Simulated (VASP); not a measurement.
# SrCr2N2 (P-3m1) in VASP: single point with PBEsol

Aim: the single point of SrCr2N2 with PBEsol.

All numbers are computed with VASP 6.6.1; they aren't measurements. Logs are shortened: lines on timing, memory, paths and dates and some standing lists are left out, and cuts for length are marked.

**1. The cell of the first run**

Symmetry: P-3m1, No. 164, trigonal system. Conventional cell: a = 3.320 Å, b = 3.320 Å, c = 6.546 Å, α = 90.00°, β = 90.00°, γ = 120.00°. Sr (site symmetry -3m) has 6 N at 2.79 Å and 6 Cr at 3.16 Å and 6 Sr at 3.32 Å within 3.7 Å. Within 2.6 Å of Cr (site symmetry 3m) lie 4 N at 1.98 to 2.01 Å and 3 Cr at 2.45 Å. N (site symmetry 3m) has 4 Cr at 1.98 to 2.01 Å within 2.6 Å.

**2. Single point, PBEsol, collinear spin, ferromagnetic start**

File INCAR:

```
SYSTEM = SrCr2N2
  PREC = Accurate
  ENCUT = 600
  EDIFF = 1E-6
  ISMEAR = 1
  SIGMA = 0.0025
  LREAL = .FALSE.
  LASPH = .TRUE.
  NELM = 200
  ALGO = Normal
  ISIF = 2
  LWAVE = .FALSE.
  LCHARG = .TRUE.
  ISPIN = 2
  MAGMOM = 0 0.45 0.45 0 0
  LORBIT = 11
  LMAXMIX = 4
  GGA = PS
  LELF = .TRUE.
  LVHAR = .TRUE.
  NBANDS = 34
  GGA_COMPAT = .FALSE.
```

File KPOINTS:

```
regular mesh
0
G
  2 2 1
  0 0 0
```

File POSCAR:

```
SrCr2N2
1.0
    3.3196892269      0.0000000000      0.0000000000
   -1.6598446134      2.8749352031      0.0000000000
    0.0000000000      0.0000000000      6.5462810131
Sr Cr N
1 2 2
Direct
    0.0000000000      0.0000000000      0.5000000000
    0.6666666667      0.3333333333      0.1164120000
    0.3333333333      0.6666666667      0.8835880000
    0.6666666667      0.3333333333      0.8091180000
    0.3333333333      0.6666666667      0.1908820000
```

Potentials or basis: VASP PAW PBE potentials, release 64 (Sr_sv, Cr_pv, N).

On the command line:

```console
$ cat potpaw_PBE.64/Sr_sv/POTCAR potpaw_PBE.64/Cr_pv/POTCAR potpaw_PBE.64/N/POTCAR > POTCAR
$ mpirun -np 1 vasp_std > vasp.out
```

OUTCAR:

```text
SYSTEM = SrCr2N2
   PREC = Accurate
   ENCUT = 600
   EDIFF = 1E-6
   ISMEAR = 1
   LREAL = .FALSE.
   LASPH = .TRUE.
   NELM = 200
   ISIF = 2
   ISPIN = 2
   LORBIT = 11
   GGA = PS

 ion  position               nearest neighbor table
   1  0.000  0.000  0.500-   4 2.79   5 2.79   5 2.79   4 2.79   4 2.79   5 2.79   2 3.16   3 3.16
                             3 3.16   2 3.16   3 3.16   2 3.16
   2  0.667  0.333  0.116-   5 1.98   5 1.98   5 1.98   4 2.01   3 2.45   3 2.45   3 2.45   1 3.16
                             1 3.16   1 3.16
   3  0.333  0.667  0.884-   4 1.98   4 1.98   4 1.98   5 2.01   2 2.45   2 2.45   2 2.45   1 3.16
                             1 3.16   1 3.16
   4  0.667  0.333  0.809-   3 1.98   3 1.98   3 1.98   2 2.01   1 2.79   1 2.79   1 2.79
   5  0.333  0.667  0.191-   2 1.98   2 1.98   2 1.98   3 2.01   1 2.79   1 2.79   1 2.79

  LATTYP: Found a hexagonal cell.
 ALAT       =     3.3196892269
 C/A-ratio  =     1.9719559771

  Lattice vectors:

 A1 = (   3.3196892269,   0.0000000000,   0.0000000000)
 A2 = (  -1.6598446134,   2.8749352031,   0.0000000000)
 A3 = (   0.0000000000,   0.0000000000,   6.5462810131)

Analysis of symmetry for initial positions (statically):
=====================================================================
 Subroutine PRICEL returns:
 Original cell was already a primitive cell.

 Routine SETGRP: Setting up the symmetry group for a
 hexagonal supercell.

 Subroutine GETGRP returns: Found 12 space group operations
 (whereof 12 operations were pure point group operations)
 out of a pool of 24 trial point group operations.

The static configuration has the point symmetry D_3d.

Analysis of symmetry for dynamics (positions and initial velocities):
=====================================================================
 Subroutine PRICEL returns:
 Original cell was already a primitive cell.

 Routine SETGRP: Setting up the symmetry group for a
 hexagonal supercell.

 Subroutine GETGRP returns: Found 12 space group operations
 (whereof 12 operations were pure point group operations)
 out of a pool of 24 trial point group operations.

The dynamic configuration has the point symmetry D_3d.

Analysis of structural, dynamic, and magnetic symmetry:
=====================================================================
 Subroutine PRICEL returns:
 Original cell was already a primitive cell.

 Routine SETGRP: Setting up the symmetry group for a
 hexagonal supercell.

 Subroutine GETGRP returns: Found 12 space group operations
 (whereof 12 operations were pure point group operations)
 out of a pool of 24 trial point group operations.

The overall configuration has the point symmetry D_3d.

 Subroutine INISYM returns: Found 12 space group operations
 (whereof 12 operations are pure point group operations),
 and found     1 'primitive' translations

----------------------------------------------------------------------------------------

                                     Primitive cell

  volume of cell :      62.4770

  direct lattice vectors                    reciprocal lattice vectors
     3.319689227  0.000000000  0.000000000     0.301233017  0.173916963  0.000000000
    -1.659844613  2.874935203  0.000000000     0.000000000  0.347833926  0.000000000
     0.000000000  0.000000000  6.546281013     0.000000000  0.000000000  0.152758490

  length of vectors
     3.319689227  3.319689227  6.546281013     0.347833926  0.347833926  0.152758490

  position of ions in fractional coordinates (direct lattice)
     0.000000000  0.000000000  0.500000000
     0.666666667  0.333333333  0.116412000
     0.333333333  0.666666667  0.883588000
     0.666666667  0.333333333  0.809118000
     0.333333333  0.666666667  0.190882000

  ion indices of the primitive-cell ions
   primitive index   ion index
                 1           1
                 2           2
                 3           3
                 4           4
                 5           5

----------------------------------------------------------------------------------------

 KPOINTS: regular mesh

Automatic generation of k-mesh.
 Grid dimensions read from file:
 generate k-points for:    2    2    1

 Generating k-lattice:

  Cartesian coordinates                     Fractional coordinates (reciprocal lattice)
     0.150616508  0.086958482  0.000000000     0.500000000  0.000000000  0.000000000
     0.000000000  0.173916963  0.000000000     0.000000000  0.500000000  0.000000000
     0.000000000  0.000000000  0.152758490     0.000000000  0.000000000  1.000000000

  Length of vectors
     0.173916963  0.173916963  0.152758490

  Shift w.r.t. Gamma in fractional coordinates (k-lattice)
     0.000000000  0.000000000  0.000000000

 Subroutine IBZKPT returns following result:
 ===========================================

 Found      2 irreducible k-points:

 Following reciprocal coordinates:
            Coordinates               Weight
  0.000000  0.000000  0.000000      1.000000
  0.500000  0.000000  0.000000      3.000000
   k-points           NKPTS =      2   k-points in BZ     NKDIM =      2   number of bands    NBANDS=     34
   number of dos      NEDOS =    301   number of ions     NIONS =      5
   total plane-waves  NPLWV =  42336
   dimension x,y,z NGX =    28 NGY =   28 NGZ =   54
   dimension x,y,z NGXF=    56 NGYF=   56 NGZF=  108
   ions per type =               1   2   2
   NGX,Y,Z   is equivalent  to a cutoff of  14.02, 14.02, 13.71 a.u.
   NGXF,Y,Z  is equivalent  to a cutoff of  28.04, 28.04, 27.43 a.u.
 SYSTEM =  SrCr2N2
   PREC   = accura    normal or accurate (medium, high low for compatibility)
   ISTART =      0    job   : 0-new  1-cont  2-samecut
   ICHARG =      2    charge: 1-file 2-atom 10-const
   ISPIN  =      2    spin polarized calculation?
   LNONCOLLINEAR =      F non collinear calculations
   LSORBIT =      F    spin-orbit coupling
   LASPH  =      T    aspherical Exc in radial PAW
   ENCUT  =  600.0 eV  44.10 Ry    6.64 a.u.   6.63  6.63 13.07*2*pi/ulx,y,z
   NELM   =    200;   NELMIN=  2; NELMDL= -5     # of ELM steps
   EDIFF  = 0.1E-05   stopping-criterion for ELM
   LREAL  =      F    real-space projection
   EDIFFG = 0.1E-04   stopping-criterion for IOM
   NSW    =      0    number of steps for IOM
   IBRION =     -1    ionic relax: 0-MD 1-quasi-New 2-CG
   NFREE  =      0    steps in history (QN), initial steepest desc. (CG)
   ISIF   =      2    stress and relaxation
   ISYM   =      2    0-nonsym 1-usesym 2-fastsym
   POTIM  = 0.5000    time-step for ionic-motion
   TEBEG  =    0.0;   TEEND  =   0.0 temperature during run
   PSTRESS=    0.0 pullay stress
   NELECT =      44.0000    total number of electrons
   NUPDOWN=      -1.0000    fix difference up-down
   EMIN   =  10.00;   EMAX   =-10.00  energy-range for DOS
   EFERMI =   0.00;   METHOD = LEGACY
   ISMEAR =     1;   SIGMA  =   0.00  broadening in eV -4-tet -1-fermi 0-gaus
   EFERMI_NEDOS =   21; number of points for ismear=-14 and -15
   IALGO  =     38    algorithm
   IMIX   =      4    mixing-type and parameters
     AMIX     =   0.40;   BMIX     =  1.00
     AMIX_MAG =   1.60;   BMIX_MAG =  1.00
  volume/ion in A,a.u.               =      12.50        84.32
  Fermi-wavevector in a.u.,A,eV,Ry     =   1.456529  2.752440 28.864427  2.121476
  Thomas-Fermi vector in A             =   2.573436
   LORBIT       =     11    0 simple, 1 ext, 2 COOP (PROOUT), +10 PAW based schemes
   GGA     = PS    functional components
   LHFCALC =     F    Hartree Fock is set to
   AEXX    =    0.0000 exact exchange contribution
   IVDW    =     0    specifies the selected vdW correction
   LEPSILON=     F    determine dielectric tensor
   LRPA    =     F    only Hartree local field effects (RPA)
 spin polarized calculation
 Methfessel and Paxton  Order N= 1 SIGMA  =   0.00
  energy-cutoff  :      600.00
  volume of cell :       62.48
 maximum number of plane-waves:      2127
 NGX is ok and might be reduce to    28

 number of electron      44.0000005 magnetization       0.2095179

 number of electron      44.0000005 magnetization      -2.5002138

 Free energy of the ion-electron system (eV)
  ---------------------------------------------------
  ext. energy  EPLUGINS =         0.00000000
  ---------------------------------------------------
  free energy    TOTEN  =       -41.98135500 eV

  energy without entropy =      -41.98135500  energy(sigma->0) =      -41.98135500

 E-fermi :   7.5382     XC(G=0): -12.0143

 val. band max:        7.5246890925   @ k =   0.5000   0.0000   0.0000
 cond. band min:       7.5964635685   @ k =   0.0000   0.0000   0.0000
 fundamental gap:      0.0717744760
 Fermi energy:         7.5381685962

 spin component 1

 k-point     1 :       0.0000    0.0000    0.0000
  band No.  band energies     occupation
      1     -35.4801      1.00000
      2     -35.4801      1.00000
      3     -35.2578      1.00000
      4     -35.2379      1.00000
      5     -35.2379      1.00000
      6     -34.9388      1.00000
[... 26 lines left out ...]
     33      13.3416      0.00000
     34      14.4035      0.00000

 k-point     2 :       0.5000    0.0000    0.0000
  band No.  band energies     occupation
      1     -35.5847      1.00000
      2     -35.5349      1.00000
      3     -35.4739      1.00000
      4     -35.2160      1.00000
      5     -35.0164      1.00000
      6     -34.9596      1.00000
[... 26 lines left out ...]
     33      14.4808      0.00000
     34      15.2038      0.00000
 Fermi energy:         7.5381685962

 spin component 2

 k-point     1 :       0.0000    0.0000    0.0000
  band No.  band energies     occupation
      1     -36.3281      1.00000
      2     -36.3281      1.00000
      3     -36.1360      1.00000
      4     -36.0936      1.00000
      5     -36.0936      1.00000
      6     -35.8272      1.00000
[... 26 lines left out ...]
     33      12.7964      0.00000
     34      14.2152      0.00000

 k-point     2 :       0.5000    0.0000    0.0000
  band No.  band energies     occupation
      1     -36.4309      1.00000
      2     -36.3811      1.00000
      3     -36.3271      1.00000
      4     -36.0717      1.00000
      5     -35.8956      1.00000
      6     -35.8447      1.00000
[... 26 lines left out ...]
     33      14.0045      0.00000
     34      14.1113      0.00000

------------------------ aborting loop because EDIFF is reached ----------------------------------------

  FORCE on cell =-STRESS in cart. coord.  units (eV):
  Direction    XX          YY          ZZ          XY          YZ          ZX
  --------------------------------------------------------------------------------------
  -------------------------------------------------------------------------------------
  Total       -1.0750783     -1.0750783     -4.1542362     -0.0000000     -0.0000000      0.0000000
  in kB      -27.5696056    -27.5696056   -106.5323804     -0.0000000     -0.0000000      0.0000000
  external PRESSURE =     -53.8905305 kB  Pullay stress =       0.0000000 kB

 VOLUME and BASIS-vectors are now :
 -----------------------------------------------------------------------------
  energy-cutoff  :      600.00
  volume of cell :       62.48
      direct lattice vectors                 reciprocal lattice vectors
     3.319689227  0.000000000  0.000000000     0.301233017  0.173916963  0.000000000
    -1.659844613  2.874935203  0.000000000     0.000000000  0.347833926  0.000000000
     0.000000000  0.000000000  6.546281013     0.000000000  0.000000000  0.152758490

 POSITION                                       TOTAL-FORCE (eV/Angst)
 -----------------------------------------------------------------------------------
      0.00000      0.00000      3.27314        -0.000000      0.000000      0.000000
      1.65984      0.95831      0.76207        -0.000000     -0.000000     -1.756519
     -0.00000      1.91662      5.78422         0.000000      0.000000      1.756519
      1.65984      0.95831      5.29671        -0.000000      0.000000      0.422921
     -0.00000      1.91662      1.24957         0.000000     -0.000000     -0.422921
 -----------------------------------------------------------------------------------
    total drift:                                0.000000     -0.000000      0.000000

  FREE ENERGIE OF THE ION-ELECTRON SYSTEM (eV)
  ---------------------------------------------------
  free  energy   TOTEN  =       -41.9813550010 eV

  energy  without entropy=      -41.9813550010  energy(sigma->0) =      -41.98135500

 total charge

# of ion       s       p       d       tot
------------------------------------------
    1        2.032   5.728   0.426   8.187
    2        0.337   6.407   4.353  11.097
    3        0.337   6.407   4.353  11.097
    4        1.230   2.426   0.000   3.656
    5        1.230   2.426   0.000   3.656
--------------------------------------------------
tot          5.168  23.393   9.133  37.694

 magnetization (x)

# of ion       s       p       d       tot
------------------------------------------
    1       -0.022  -0.027  -0.184  -0.233
    2       -0.014  -0.033  -0.818  -0.865
    3       -0.014  -0.033  -0.818  -0.865
    4        0.002   0.011   0.000   0.012
    5        0.002   0.011   0.000   0.012
--------------------------------------------------
tot         -0.047  -0.072  -1.820  -1.939
```

Wall time 32 s (1 thread of Intel Xeon (Emerald Rapids), shared host); peak memory 0.23 GiB.

Results:

| Quantity | Value |
| --- | --- |
| Free energy | -41.9814 eV |
| Pressure | -5.4 GPa |
| Largest force | 1.757 eV/Å |
| Net moment | -2.50 μB per cell |
| Site moments | Sr -0.23; Cr -0.86; N +0.01 μB |
| Valence electrons inside the program's atomic spheres | Sr 8.19; Cr 11.10; N 3.66 |

Forces in eV/Å, atoms in the order of the input:
```
Sr   0.000  0.000  0.000
Cr   0.000  0.000 -1.757
Cr   0.000  0.000  1.757
N    0.000  0.000  0.423
N    0.000  0.000 -0.423
```

Caveat: the k points lie up to 1.09 Å⁻¹ apart, too coarse for converged energies, forces and pressures; the PAW data sets were made with another functional, which shifts forces and pressure a little; the run started ferromagnetic, and an antiferromagnetic order may lie lower in energy.
